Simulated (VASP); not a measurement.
Write the native input for VASP 6.6.1 that does the following.

```yaml
Task: single point
Functional: PBE
Dispersion: D3(BJ)
Potentials_or_basis: VASP PAW PBE potentials, release 64 (Si, Cu)
Cutoff: 520 eV
k_mesh: 2 × 2 × 2
Occupations: gaussian, width 0.05 eV
Spin: collinear spin
Starting_moments: "[0.0, 0.0, 0.0, 0.0, 0.0, 0.0, 0.0, 0.0, 0.0, 0.0, 0.0, 0.0, 0.0, 0.0, 0.0, 0.0, 1.0] μB"
Dipole_correction: no
Further_INCAR_settings: LREAL = Auto; ALGO = Normal; EDIFF = 1e-07; NBANDS = 56
```

The structure of CuSi16 (a cell with a defect) lies in POSCAR:

```
CuSi16
1.0
    0.0000000000      5.4300000000      5.4300000000
    5.4300000000      0.0000000000      5.4300000000
    5.4300000000      5.4300000000      0.0000000000
Si Cu
16 1
Direct
    0.0002201095      0.0000791472      0.0002320905
    0.1252876336      0.1244622141      0.1253217868
    0.0002318187     -0.0001359619      0.4998616145
    0.1237844752      0.1246503488      0.6258798336
    0.0003253887      0.4990015999      0.0003285798
    0.1241615119      0.6257253839      0.1241149242
   -0.0064249446      0.5022258582      0.5019860498
    0.1240274675      0.6255064120      0.6259823650
    0.4998275047     -0.0001219106      0.0002475919
    0.6258677506      0.1246788217      0.1237635052
    0.5013461968     -0.0040283882      0.5013385660
    0.6258751880      0.1243135808      0.6258914266
    0.5020324619      0.5022677500     -0.0065444015
    0.6259791615      0.6255207205      0.1239981391
    0.5017537883      0.5017467856      0.5017374652
    0.6241369626      0.6265149662      0.6240147592
    0.3737810652      0.3771859316      0.3736200838
```

These files were run (other wordings do the same):

INCAR

```
SYSTEM = CuSi16
PREC = Accurate ; ENCUT = 520
EDIFF = 1E-7 ; ISMEAR = 0
SIGMA = 0.05 ; LREAL = Auto
LASPH = .True. ; NELM = 150
ALGO = Normal ; ISIF = 2
LWAVE = .False. ; LCHARG = .False.
ISPIN = 2 ; MAGMOM = 0 0 0 0 0 0 0 0 0 0 0 0 0 0 0 0 1
LORBIT = 11 ; LMAXMIX = 4
GGA = PE ; IVDW = 12
NBANDS = 56
```

KPOINTS

```
Automatic mesh
0
Gamma
  2 2 2
  0 0 0
```

Potentials or basis: VASP PAW PBE potentials, release 64 (Si, Cu).

Command:

```bash
$ cat potpaw_PBE.64/Si/POTCAR potpaw_PBE.64/Cu/POTCAR > POTCAR
$ mpirun -np 1 vasp_std > vasp.out
```

Results of the run:

```json
{
  "Pressure": "1.4 GPa",
  "Largest force": "0.019 eV/Å",
  "Net moment": "0.02 μB per cell",
  "Valence electrons inside the program's atomic spheres": "Si 1.70, 1.69, 1.73 (each value once); Cu 10.11",
  "Dispersion energy per atom": "-0.333 eV"
}
```

Caveat: the k points lie up to 0.50 Å⁻¹ apart.

Wall time 11 min on 1 thread of Intel(R) Xeon(R) 6975P-C (Granite Rapids) (shared host), peak memory 0.73 GiB.
